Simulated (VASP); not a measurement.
Here is a VASP 6.6.1 calculation.

Contents of POSCAR:

```
ZnS
1.0
    0.0000000000      2.6654820099      2.6654820099
    2.6654820099      0.0000000000      2.6654820099
    2.6654820099      2.6654820099      0.0000000000
Zn S
1 1
Direct
    0.7500000000      0.7500000000      0.7500000000
    0.0000000000      0.0000000000      0.0000000000
```

The input INCAR.step1:

```
PREC = Accurate
ENCUT = 520
EDIFF = 1E-5
ISMEAR = -1
SIGMA = 0.05
LREAL = F
LASPH = T
NELM = 100
ALGO = Normal
ISIF = 2
LWAVE = T
LCHARG = F
NBANDS = 16
GGA = PE
```

The input INCAR.step2:

```
PREC = Accurate
ENCUT = 520
EDIFF = 1E-6
ISMEAR = -1
SIGMA = 0.05
LREAL = F
LASPH = T
NELM = 100
ALGO = Normal
ISIF = 2
LWAVE = F
LCHARG = F
METAGGA = R2SCAN
LHFCALC = T
AEXX = 0.1
LMIXTAU = T
PRECFOCK = Normal
NBANDS = 16
ISTART = 1
```

KPOINTS

```
Automatic mesh
0
Gamma
  5 5 5
```

Potentials or basis: VASP PAW PBE potentials, release 64 (Zn, S).

Launch:

```bash
$ cat potpaw_PBE.64/Zn/POTCAR potpaw_PBE.64/S/POTCAR > POTCAR
$ cp INCAR.step1 INCAR
$ mpirun -np 1 vasp_std > vasp.out
$ cp INCAR.step2 INCAR
$ mpirun -np 1 vasp_std > vasp.out
```

Question: Predict the band gap on the k mesh.

Answer: 3.55 eV.

Question: Estimate the pressure.

Answer: 2.9 GPa.

Caveat: the PAW data sets were made with another functional, which shifts forces and pressure a little.

The r2SCANh single point behind this (2 atoms in its input) took 32 min (wall time) on one MPI rank of Intel Xeon Platinum 8375C (Ice Lake). The host was shared with other jobs.
